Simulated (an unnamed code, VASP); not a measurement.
SnO in VASP and in the unnamed code

INCAR

```
SYSTEM = SnO
ALGO = Normal
EDIFF = 1E-6
ENCUT = 520
ISIF = 2
ISMEAR = 0
LASPH = .TRUE.
LCHARG = .FALSE.
LREAL = .FALSE.
LWAVE = .FALSE.
NBANDS = 28
NELM = 100
PREC = Accurate
SIGMA = 0.01
```

Contents of KPOINTS:

```
k-points
0
G
  6 4 6
  0 0 0
```

File POSCAR:

```
SnO
1.0
    3.4315297176      0.0000000000      0.0000000000
    0.0000000000      5.8035253291      0.0000000000
    0.0000000000      0.0000000000      4.3182694278
Sn O
2 2
Direct
    0.0000000000      0.2319090000      0.5131440000
    0.5000000000      0.7680910000      0.0131440000
    0.0000000000      0.8912500000      0.7368570000
    0.5000000000      0.1087500000      0.2368570000
```

Input for the unnamed code:

```yaml
crystal:
  lattice:
    - [3.4315297175828565, 0.0, 0.0]
    - [0.0, 5.80352532906978, 0.0]
    - [0.0, 0.0, 4.3182694278379]
  atoms:
    - { symbol: Sn, position: [0.0, 0.231909, 0.513144] }
    - { symbol: Sn, position: [0.5, 0.768091, 0.013144] }
    - { symbol: O, position: [0.0, 0.89125, 0.736857] }
    - { symbol: O, position: [0.5, 0.10875, 0.236857] }
basis:
  ecutwfc: 500.0
kpoints:
  mp_grid:
    grid: [6, 4, 6]
hamiltonian:
  xc: lda
scf:
  occupations:
    method: fixed
output:
  stress: true
```

Alike in both runs: task single point; functional LDA; k mesh 6 × 4 × 6; no spin polarisation.

```csv
,VASP,unnamed code
version,VASP 6.6.1,unnamed code
potentials or method,"VASP PAW LDA potentials, release 64 (Sn_d, O), cutoff 520 eV","plane waves, PAW"
occupations,"gaussian, width 0.01 eV",fixed
valence electrons in the cell,40,40
```

|  | VASP | unnamed code | unnamed code less VASP |
| --- | --- | --- | --- |
| pressure (GPa) | -9.0 | -9.2 | -0.20 |
| traceless stress, the component that is largest in VASP (GPa) | -1.41 | -1.44 | -0.032 |

LDA's correlation is that of Perdew and Zunger in VASP and of Perdew and Wang (1992) in the unnamed code.

Run times:

- unnamed code: 12 s of wall time on 1 thread of an Arm Neoverse V1.

Each time is that of a single run on a shared host, so it is rough. A run may also have computed things that aren't shown. The unnamed code was a development build. These times show the scale of the cost.
